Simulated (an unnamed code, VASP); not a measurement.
**One calculation of CaSe, two programs**

```
Ca Se
1.0
     0.00000    3.30000    3.30000
     3.30000    0.00000    3.30000
     3.30000    3.30000    0.00000
Ca Se
1 1
Cartesian
  0.0000 0.0000 0.0000
  5.2387 4.6613 4.6613
```

Change from the starting cell: all Se atoms moved +0.500 Å, as atom 2 towards its neighbour atom 1 (Ca) at 2.858 Å.

Alike in both runs: task single point; functional LDA; k mesh 6 × 6 × 6; occupations gaussian, width 0.05 eV; no spin polarisation.

|  | VASP | unnamed code |
| --- | --- | --- |
| version | VASP 6.6.1 | unnamed code |
| potentials or method | VASP PAW LDA potentials, release 64 (Ca_sv, Se), cutoff 520 eV | scalar-relativistic, plane waves, PAW |
| valence electrons in the cell | 16 | 26 |

```csv
,VASP,unnamed code,unnamed code less VASP
gap on the k mesh at the Fermi level (eV),2.50,2.49,-0.012
least direct gap on the mesh (eV),2.82,2.80,-0.016
pressure (GPa),2.0,1.8,-0.19
"traceless stress, the component that is largest in VASP (GPa)",-6.13,-5.99,+0.135
rms of the force components (eV/Å),2.429,2.389,-0.0402
```

LDA's correlation is that of Perdew and Zunger in VASP and of Perdew and Wang (1992) in the unnamed code. Atom by atom the forces differ by 0.040 eV/Å (rms over components). VASP's potentials hold 16 valence electrons a cell and the unnamed code's 26, so a difference there can come from the potentials and not from the codes.

Run times:

- unnamed code: 2.5 s of wall time on 1 thread (processor not recorded), started by `dft run input.yaml --threads 1 --pin off --max-ram 1228MiB --backend cpu --events-out ev --progress --plain --runs-dir out`.

Each time is that of a single run on a host shared with other jobs, which can slow it. A time includes anything else that the run computed. The unnamed code was a development build. These times show the scale of the cost.
